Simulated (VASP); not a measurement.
# Mn (I4/mmm) in VASP: notebook

Mn is run at these levels: PBE; tasks: single point.

Everything below comes from runs of VASP 6.6.1. Logs are shortened: lines on timing, memory, paths and dates and some standing lists are left out, and cuts for length are marked.

### 1 The cell of the first run

The structure is tetragonal, space group I4/mmm (No. 139). The conventional cell has a = 2.612 Å, b = 2.612 Å, c = 3.973 Å, α = 90.00°, β = 90.00°, γ = 90.00°. Within 3.4 Å of Mn (site symmetry 4/mmm) lie 12 Mn at 2.61 to 2.71 Å.

### 2 Single point, PBE, collinear spin, ferromagnetic start

The input, INCAR:

```
ALGO = Normal
EDIFF = 1E-6
ENCUT = 680
GGA = PE
GGA_COMPAT = False
ISIF = 2
ISMEAR = 0
ISPIN = 2
LASPH = True
LCHARG = True
LELF = True
LMAXMIX = 4
LORBIT = 11
LREAL = False
LVHAR = True
LWAVE = False
MAGMOM = 4
NBANDS = 18
NELM = 200
PREC = Accurate
SIGMA = 0.1
```

The input, KPOINTS:

```
k-points
0
Gamma
  10 10 10
```

The input, POSCAR:

```
Mn
1.0
   -1.3058206205      1.3058206205      1.9866155791
    1.3058206205     -1.3058206205      1.9866155791
    1.3058206205      1.3058206205     -1.9866155791
Mn
1
Direct
    0.0000000000      0.0000000000      0.0000000000
```

Potentials or basis: VASP PAW PBE potentials, release 64 (Mn_sv).

Command:

```
> cat potpaw_PBE.64/Mn_sv/POTCAR > POTCAR
> mpirun -np 1 vasp_std > vasp.out
```

OUTCAR:

```text
EDIFF = 1E-6
   ENCUT = 680
   GGA = PE
   ISIF = 2
   ISMEAR = 0
   ISPIN = 2
   LASPH = True
   LORBIT = 11
   LREAL = False
   NELM = 200
   PREC = Accurate

 ion  position               nearest neighbor table
   1  0.000  0.000  0.000-

  LATTYP: Found a body centered tetragonal cell.
 ALAT       =     2.6116412410
 C/A-ratio  =     1.5213541186

  Lattice vectors:

 A1 = (  -1.3058206205,   1.3058206205,   1.9866155791)
 A2 = (   1.3058206205,  -1.3058206205,   1.9866155791)
 A3 = (   1.3058206205,   1.3058206205,  -1.9866155791)

Analysis of symmetry for initial positions (statically):
=====================================================================
 Subroutine PRICEL returns:
 Original cell was already a primitive cell.

 Routine SETGRP: Setting up the symmetry group for a
 body centered tetragonal supercell.

 Subroutine GETGRP returns: Found 16 space group operations
 (whereof 16 operations were pure point group operations)
 out of a pool of 16 trial point group operations.

The static configuration has the point symmetry D_4h.

Analysis of symmetry for dynamics (positions and initial velocities):
=====================================================================
 Subroutine PRICEL returns:
 Original cell was already a primitive cell.

 Routine SETGRP: Setting up the symmetry group for a
 body centered tetragonal supercell.

 Subroutine GETGRP returns: Found 16 space group operations
 (whereof 16 operations were pure point group operations)
 out of a pool of 16 trial point group operations.

The dynamic configuration has the point symmetry D_4h.

Analysis of structural, dynamic, and magnetic symmetry:
=====================================================================
 Subroutine PRICEL returns:
 Original cell was already a primitive cell.

 Routine SETGRP: Setting up the symmetry group for a
 body centered tetragonal supercell.

 Subroutine GETGRP returns: Found 16 space group operations
 (whereof 16 operations were pure point group operations)
 out of a pool of 16 trial point group operations.

The overall configuration has the point symmetry D_4h.

 Subroutine INISYM returns: Found 16 space group operations
 (whereof 16 operations are pure point group operations),
 and found     1 'primitive' translations

----------------------------------------------------------------------------------------

                                     Primitive cell

  volume of cell :      13.5500

  direct lattice vectors                    reciprocal lattice vectors
    -1.305820621  1.305820621  1.986615579     0.000000000  0.382900984  0.251684324
     1.305820621 -1.305820621  1.986615579     0.382900984  0.000000000  0.251684324
     1.305820621  1.305820621 -1.986615579     0.382900984  0.382900984  0.000000000

  length of vectors
     2.712374687  2.712374687  2.712374687     0.458211919  0.458211919  0.541503764

  position of ions in fractional coordinates (direct lattice)
     0.000000000  0.000000000  0.000000000

  ion indices of the primitive-cell ions
   primitive index   ion index
                 1           1

----------------------------------------------------------------------------------------

 KPOINTS: k-points

Automatic generation of k-mesh.
 Grid dimensions read from file:
 generate k-points for:   10   10   10

 Generating k-lattice:

  Cartesian coordinates                     Fractional coordinates (reciprocal lattice)
     0.000000000  0.038290098  0.025168432     0.100000000  0.000000000 -0.000000000
     0.038290098  0.000000000  0.025168432     0.000000000  0.100000000 -0.000000000
     0.038290098  0.038290098  0.000000000     0.000000000  0.000000000  0.100000000

  Length of vectors
     0.045821192  0.045821192  0.054150376

  Shift w.r.t. Gamma in fractional coordinates (k-lattice)
     0.000000000  0.000000000  0.000000000

 Subroutine IBZKPT returns following result:
 ===========================================

 Found    102 irreducible k-points:

 Following reciprocal coordinates:
            Coordinates               Weight
  0.000000  0.000000  0.000000      1.000000
  0.100000  0.000000  0.000000      8.000000
  0.200000  0.000000  0.000000      8.000000
  0.300000 -0.000000  0.000000      8.000000
  0.400000  0.000000  0.000000      8.000000
  0.500000  0.000000  0.000000      4.000000
[... 16 lines left out ...]
  0.300000  0.300000  0.000000      8.000000
  0.400000  0.300000  0.000000     16.000000
 [... further k-points ...]
   k-points           NKPTS =    102   k-points in BZ     NKDIM =    102   number of bands    NBANDS=     18
   number of dos      NEDOS =    301   number of ions     NIONS =      1
   total plane-waves  NPLWV =  13824
   dimension x,y,z NGX =    24 NGY =   24 NGZ =   24
   dimension x,y,z NGXF=    48 NGYF=   48 NGZF=   48
   ions per type =               1
   NGX,Y,Z   is equivalent  to a cutoff of  14.71, 14.71, 14.71 a.u.
   NGXF,Y,Z  is equivalent  to a cutoff of  29.42, 29.42, 29.42 a.u.
 SYSTEM =  unknown system
   PREC   = accura    normal or accurate (medium, high low for compatibility)
   ISTART =      0    job   : 0-new  1-cont  2-samecut
   ICHARG =      2    charge: 1-file 2-atom 10-const
   ISPIN  =      2    spin polarized calculation?
   LNONCOLLINEAR =      F non collinear calculations
   LSORBIT =      F    spin-orbit coupling
   LASPH  =      T    aspherical Exc in radial PAW
   ENCUT  =  680.0 eV  49.98 Ry    7.07 a.u.   5.77  5.77  5.77*2*pi/ulx,y,z
   NELM   =    200;   NELMIN=  2; NELMDL= -5     # of ELM steps
   EDIFF  = 0.1E-05   stopping-criterion for ELM
   LREAL  =      F    real-space projection
   EDIFFG = 0.1E-04   stopping-criterion for IOM
   NSW    =      0    number of steps for IOM
   IBRION =     -1    ionic relax: 0-MD 1-quasi-New 2-CG
   NFREE  =      0    steps in history (QN), initial steepest desc. (CG)
   ISIF   =      2    stress and relaxation
   ISYM   =      2    0-nonsym 1-usesym 2-fastsym
   POTIM  = 0.5000    time-step for ionic-motion
   TEBEG  =    0.0;   TEEND  =   0.0 temperature during run
   PSTRESS=    0.0 pullay stress
   NELECT =      15.0000    total number of electrons
   NUPDOWN=      -1.0000    fix difference up-down
   EMIN   =  10.00;   EMAX   =-10.00  energy-range for DOS
   EFERMI =   0.00;   METHOD = LEGACY
   ISMEAR =     0;   SIGMA  =   0.10  broadening in eV -4-tet -1-fermi 0-gaus
   EFERMI_NEDOS =   21; number of points for ismear=-14 and -15
   IALGO  =     38    algorithm
   IMIX   =      4    mixing-type and parameters
     AMIX     =   0.40;   BMIX     =  1.00
     AMIX_MAG =   1.60;   BMIX_MAG =  1.00
  volume/ion in A,a.u.               =      13.55        91.44
  Fermi-wavevector in a.u.,A,eV,Ry     =   1.693525  3.200298 39.021878  2.868027
  Thomas-Fermi vector in A             =   2.774915
   LORBIT       =     11    0 simple, 1 ext, 2 COOP (PROOUT), +10 PAW based schemes
   GGA     = PE    functional components
   LHFCALC =     F    Hartree Fock is set to
   AEXX    =    0.0000 exact exchange contribution
   IVDW    =     0    specifies the selected vdW correction
   LEPSILON=     F    determine dielectric tensor
   LRPA    =     F    only Hartree local field effects (RPA)
 spin polarized calculation
 Gauss-broadening in eV      SIGMA  =   0.10
  energy-cutoff  :      680.00
  volume of cell :       13.55
 maximum number of plane-waves:       560
   NGX = 11   NGY = 11   NGZ = 11

 number of electron      14.9999999 magnetization       1.4468934

 Free energy of the ion-electron system (eV)
  ---------------------------------------------------
  ext. energy  EPLUGINS =         0.00000000
  ---------------------------------------------------
  free energy    TOTEN  =        -8.63796909 eV

  energy without entropy =       -8.62836532  energy(sigma->0) =       -8.63316720

 E-fermi :  10.3350     XC(G=0): -12.7474

 val. band max:       10.3336005143   @ k =  -0.3000  -0.3000   0.1000
 cond. band min:      10.3352353987   @ k =   0.3000  -0.0000   0.0000
 fundamental gap:      0.0016348844
 Fermi energy:        10.3350239213

 spin component 1

 k-point     1 :       0.0000    0.0000    0.0000
  band No.  band energies     occupation
      1     -69.5110      1.00000
      2     -38.0617      1.00000
      3     -38.0009      1.00000
      4     -38.0009      1.00000
      5       2.9156      1.00000
      6       8.8658      1.00000
[... 10 lines left out ...]
     17      37.7381      0.00000
     18      39.0669      0.00000

 k-point     2 :       0.1000    0.0000    0.0000
  band No.  band energies     occupation
      1     -69.5054      1.00000
      2     -38.0771      1.00000
      3     -38.0252      1.00000
      4     -38.0037      1.00000
      5       3.2628      1.00000
      6       8.8808      1.00000
[... 10 lines left out ...]
     17      38.2067      0.00000
     18      41.5253      0.00000

 k-point     3 :       0.2000    0.0000    0.0000
  band No.  band energies     occupation
      1     -69.4909      1.00000
      2     -38.1449      1.00000
      3     -38.0604      1.00000
      4     -38.0110      1.00000
      5       4.2343      1.00000
      6       8.7330      1.00000
[... 10 lines left out ...]
     17      38.7263      0.00000
     18      42.4495      0.00000

 k-point     4 :       0.3000   -0.0000    0.0000
  band No.  band energies     occupation
      1     -69.4728      1.00000
      2     -38.2472      1.00000
      3     -38.0845      1.00000
      4     -38.0200      1.00000
      5       5.5166      1.00000
      6       8.7337      1.00000
[... 375 lines left out ...]
      4     -38.0611      1.00000
      5       4.7137      1.00000
      6       8.4025      1.00000
[... 10 lines left out ...]
     17      42.5760      0.00000
     18      42.7486      0.00000

 k-point    23 :       0.3000    0.3000    0.0000
  band No.  band energies     occupation
      1     -69.4413      1.00000
      2     -38.2670      1.00000
      3     -38.2049      1.00000
      4     -38.1106      1.00000
      5       7.5781      1.00000
      6       7.8412      1.00000
[... 10 lines left out ...]
     17      43.9405      0.00000
     18      45.2743      0.00000

 k-point    24 :       0.4000    0.3000    0.0000
  band No.  band energies     occupation
      1     -69.4349      1.00000
      2     -38.2842      1.00000
      3     -38.2113      1.00000
      4     -38.1309      1.00000
      5       7.3229      1.00000
      6       7.6197      1.00000
[... 10 lines left out ...]
     17      43.7899      0.00000
     18      47.3827      0.00000

 [... further k-points ...]

 spin component 2

 k-point     1 :       0.0000    0.0000    0.0000
  band No.  band energies     occupation
      1     -67.8977      1.00000
      2     -36.4721      1.00000
      3     -36.4139      1.00000
      4     -36.4139      1.00000
      5       3.1333      1.00000
      6       9.7306      1.00000
[... 10 lines left out ...]
     17      38.0757      0.00000
     18      38.7824      0.00000

 k-point     2 :       0.1000    0.0000    0.0000
  band No.  band energies     occupation
      1     -67.8918      1.00000
      2     -36.4888      1.00000
      3     -36.4393      1.00000
      4     -36.4168      1.00000
      5       3.4816      1.00000
      6       9.7592      1.00000
[... 10 lines left out ...]
     17      38.3896      0.00000
     18      41.8895      0.00000

 k-point     3 :       0.2000    0.0000    0.0000
  band No.  band energies     occupation
      1     -67.8764      1.00000
      2     -36.5640      1.00000
      3     -36.4741      1.00000
      4     -36.4245      1.00000
      5       4.4642      1.00000
      6       9.6683      1.00000
[... 10 lines left out ...]
     17      39.1085      0.00000
     18      42.9972      0.00000

 k-point     4 :       0.3000   -0.0000    0.0000
  band No.  band energies     occupation
      1     -67.8574      1.00000
      2     -36.6742      1.00000
      3     -36.4986      1.00000
      4     -36.4340      1.00000
      5       5.8260      1.00000
      6       9.5694      1.00000
[... 375 lines left out ...]
      4     -36.4779      1.00000
      5       4.9647      1.00000
      6       9.5030      1.00000
[... 10 lines left out ...]
     17      42.8082      0.00000
     18      42.9704      0.00000

 k-point    23 :       0.3000    0.3000    0.0000
  band No.  band energies     occupation
      1     -67.8241      1.00000
      2     -36.6937      1.00000
      3     -36.6313      1.00000
      4     -36.5275      1.00000
      5       8.2874      1.00000
      6       9.2132      1.00000
[... 10 lines left out ...]
     17      44.4185      0.00000
     18      45.7771      0.00000

 k-point    24 :       0.4000    0.3000    0.0000
  band No.  band energies     occupation
      1     -67.8173      1.00000
      2     -36.7145      1.00000
      3     -36.6356      1.00000
      4     -36.5492      1.00000
      5       8.4281      1.00000
      6       8.6836      1.00000
[... 10 lines left out ...]
     17      44.0595      0.00000
     18      47.9535      0.00000

 [... further k-points ...]
[... 5 lines left out ...]
  --------------------------------------------------------------------------------------
  -------------------------------------------------------------------------------------
  Total       -2.6604166     -2.6604166     -2.3365416      0.0000000      0.0000000      0.0000000
  in kB     -314.5714938   -314.5714938   -276.2760406      0.0000000      0.0000000      0.0000000
  external PRESSURE =    -301.8063427 kB  Pullay stress =       0.0000000 kB

 VOLUME and BASIS-vectors are now :
 -----------------------------------------------------------------------------
  energy-cutoff  :      680.00
  volume of cell :       13.55
      direct lattice vectors                 reciprocal lattice vectors
    -1.305820621  1.305820621  1.986615579     0.000000000  0.382900984  0.251684324
     1.305820621 -1.305820621  1.986615579     0.382900984  0.000000000  0.251684324
     1.305820621  1.305820621 -1.986615579     0.382900984  0.382900984  0.000000000

 POSITION                                       TOTAL-FORCE (eV/Angst)
 -----------------------------------------------------------------------------------
      0.00000      0.00000      0.00000         0.000000     -0.000000     -0.000000
 -----------------------------------------------------------------------------------
    total drift:                                0.000000      0.000000      0.000000

  FREE ENERGIE OF THE ION-ELECTRON SYSTEM (eV)
  ---------------------------------------------------
  free  energy   TOTEN  =        -8.6379690918 eV

  energy  without entropy=       -8.6283653179  energy(sigma->0) =       -8.63316720

 total charge

# of ion       s       p       d       tot
------------------------------------------
    1        2.208   6.044   4.597  12.849

 magnetization (x)

# of ion       s       p       d       tot
------------------------------------------
    1       -0.000  -0.002   1.397   1.395
```

It took 56 s on 1 thread of Intel Xeon Platinum 8259CL at 2.50GHz (Skylake/Cascade Lake), shared host; peak memory 0.18 GiB.

Results:

```
Free energy                                           : -8.6380 eV
Pressure                                              : -30.2 GPa
Net moment                                            : 1.45 μB per cell
Site moments                                          : Mn +1.40 μB
Valence electrons inside the program's atomic spheres : Mn 12.85
```

Caveat: the cell stands under tension.

### 3 Single point, PBE

This run uses another cell than the first one: it holds 2 atoms, not 1.

The input, INCAR:

```
ALGO     = Normal         # electronic algorithm
EDIFF    = 1E-7           # SCF threshold, eV
ENCUT    = 520            # plane-wave cutoff, eV
GGA      = PE             # functional
ISIF     = 2              # what is computed and relaxed
ISMEAR   = 0              # smearing method
LASPH    = True           # aspherical terms in the spheres
LCHARG   = False          # write CHGCAR
LREAL    = False          # projectors in reciprocal space
LWAVE    = False          # write WAVECAR
NBANDS   = 20             # bands
NELM     = 100            # most SCF steps
PREC     = Accurate       # precision mode
SIGMA    = 0.1            # smearing width, eV
```

The input, KPOINTS:

```
k-points
0
Gamma
  20 20 18
```

The input, POSCAR:

```
Mn
1.0
    2.4776009527      0.0000000000      0.0000000000
    0.0000000000      2.4776009527      0.0000000000
    0.0000000000      0.0000000000      3.4999494362
Mn
2
Direct
    0.0000000000      0.5000000000      0.2499983731
    0.5000000000      0.0000000000      0.7500016269
```

Potentials or basis: VASP PAW PBE potentials, release 64 (Mn_pv).

Command:

```
> cat potpaw_PBE.64/Mn_pv/POTCAR > POTCAR
> mpirun -np 1 vasp_std > vasp.out
```

Wall time 5.4 min (1 thread of AMD EPYC 7R43 (Zen 3), shared host); peak memory 0.27 GiB.

It converged, with:

| Item | Value |
| --- | --- |
| Free energy | -17.8389 eV |
| Pressure | -0.1 GPa |
| Band gap on the k mesh | zero (bands 13 and 14 overlap by 2.93 eV) |

Levels at points of the mesh, in eV from the Fermi level:
| k point | band 11 | band 12 | band 13 | band 14 | band 15 | band 16 |
| --- | --- | --- | --- | --- | --- | --- |
| (0.00, 0.00, 0.00) | -1.16 | -1.15 | 0.53 | 0.54 | 1.67 | 2.01 |
| (0.50, 0.00, 0.00) | -1.94 | -1.94 | -0.24 | -0.24 | 0.49 | 0.49 |
| (0.50, 0.50, 0.00) | 1.67 | 1.67 | 2.01 | 2.01 | 2.01 | 2.01 |
| (0.00, 0.00, 0.50) | -0.52 | -0.52 | 0.15 | 0.15 | 0.15 | 0.15 |
| (0.50, 0.00, 0.50) | -1.26 | -1.26 | 0.49 | 0.49 | 1.70 | 1.70 |
| (0.50, 0.50, 0.50) | -2.20 | -2.20 | 0.33 | 0.33 | 2.01 | 2.01 |

Caveat: the run has no spin polarisation. Spin polarisation is off, so any magnetic state and its effect on volume and gap are missing.
